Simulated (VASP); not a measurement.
Crystal: NbMoW.

```
W Mo Nb
1.0
     0.00000    2.27316    6.80817
     1.60428    0.00000    6.80817
     1.60428    2.27316    0.00000
W Mo Nb
1 1 1
Direct
  0.66307 0.66307 0.33693
  0.00325 0.00325 0.99675
  0.33368 0.33368 0.66632
```

| Property | Result |
| --- | --- |
| Program | VASP 6.6.1 |
| Task | relaxation of cell and atoms |
| Functional | PBEsol |
| Potentials or basis | VASP PAW PBE potentials, release 64 (W_sv, Mo_sv, Nb_sv) |
| Cutoff | 500 eV |
| k mesh | 10 × 10 × 10 |
| Occupations | fermi-dirac, width 0.05 eV |
| Spin | no spin polarisation |

At the start: pressure -6.9 GPa; volume 16.55 Å³/atom.

Q: How do energy, volume and symmetry change on relaxing?

A: Over 9 steps the energy falls by 11.3 meV/atom and the volume is 16.08 Å³/atom (-2.8 %); space group Fmm2 (No. 42, to 0.1 Å) before and after.

The path:
| step | energy change (eV) | largest force (eV/Å) | pressure (GPa) | volume (Å³) |
| --- | --- | --- | --- | --- |
| 1 | 0.0000 | 0.2016 | -6.93 | 49.66 |
| 2 | 0.2135 | 0.3883 | 23.69 | 44.68 |
| 3 | -0.0315 | 0.2435 | -0.09 | 48.30 |
| 4 | -0.0315 | 0.2451 | 0.12 | 48.26 |
| 5 | -0.0340 | 0.0198 | 0.04 | 48.24 |
| 6 | -0.0340 | 0.0109 | 0.04 | 48.23 |
| 7 | -0.0340 | 0.0110 | 0.04 | 48.23 |
| 8 | -0.0340 | 0.0045 | -0.10 | 48.26 |
| 9 | -0.0340 | 0.0070 | -0.03 | 48.25 |

Final structure:
```yaml
crystal:
  lattice:
    - [0.00000, 2.25158, 6.74481]
    - [1.58847, 0.00000, 6.74481]
    - [1.58847, 2.25158, 0.00000]
  atoms:
    - { symbol: W, position: [0.66400, 0.66400, 0.33600] }
    - { symbol: Mo, position: [0.00229, 0.00229, 0.99771] }
    - { symbol: Nb, position: [0.33371, 0.33371, 0.66629] }
```

Caveat: the PAW data sets were made with another functional, which shifts forces and pressure a little.

The PBEsol cell relaxation behind this (3 atoms in its input) needed 57 min of wall time on one MPI rank of virtual AMD Turin. Command: `mpirun -np 1 vasp_std > vasp.out`. The host was shared with other jobs.
